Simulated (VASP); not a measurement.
# ZrS2: single point with PBE

ZrS2:

```
CELL_PARAMETERS angstrom
3.60623 0.00000 0.00000
-1.80311 3.12309 0.00000
0.00000 0.00000 5.56874
ATOMIC_POSITIONS crystal
Zr 0.00000 0.00000 0.00000
S 0.66667 0.33333 0.73718
S 0.33333 0.66667 0.26282
```

| Quantity | Value |
| --- | --- |
| Program | VASP 6.6.1 |
| Task | single point |
| Functional | PBE |
| Potentials or basis | VASP PAW PBE potentials, release 64 (Zr_sv, S) |
| Cutoff | 500 eV |
| k mesh | 6 × 6 × 4 |
| Occupations | gaussian, width 0.01 eV |
| Spin | no spin polarisation |

- Pressure: 5.0 GPa
- Largest force: 0.005 eV/Å
- Band gap on the k mesh: 0.44 eV (least direct gap 1.28 eV)

Forces on the atoms (eV/Å):
```
Zr   0.000  0.000  0.000
S    0.000  0.000 -0.005
S    0.000  0.000  0.005
```

Levels at points of the mesh, in eV from the valence-band top:
```csv
k point,band 10,band 11,band 12,band 13,band 14,band 15
"(0.00, 0.00, 0.00)",-0.36,-0.36,0.00,1.28,1.28,1.94
"(0.50, 0.00, 0.00)",-2.81,-2.44,-1.70,0.64,3.13,3.50
"(0.00, 0.00, 0.50)",-2.47,-0.64,-0.64,1.21,1.21,2.36
"(0.50, 0.00, 0.50)",-2.71,-1.17,-0.92,0.44,3.11,3.48
```

Wall time 38 s on 1 thread of AMD EPYC 7R43 64-Core Processor (Zen 3) (shared host), peak memory 0.15 GiB.

Caveat: the cell stands under pressure; semilocal functionals underestimate gaps, and a narrow one can read as zero. A k mesh can miss the band edges.
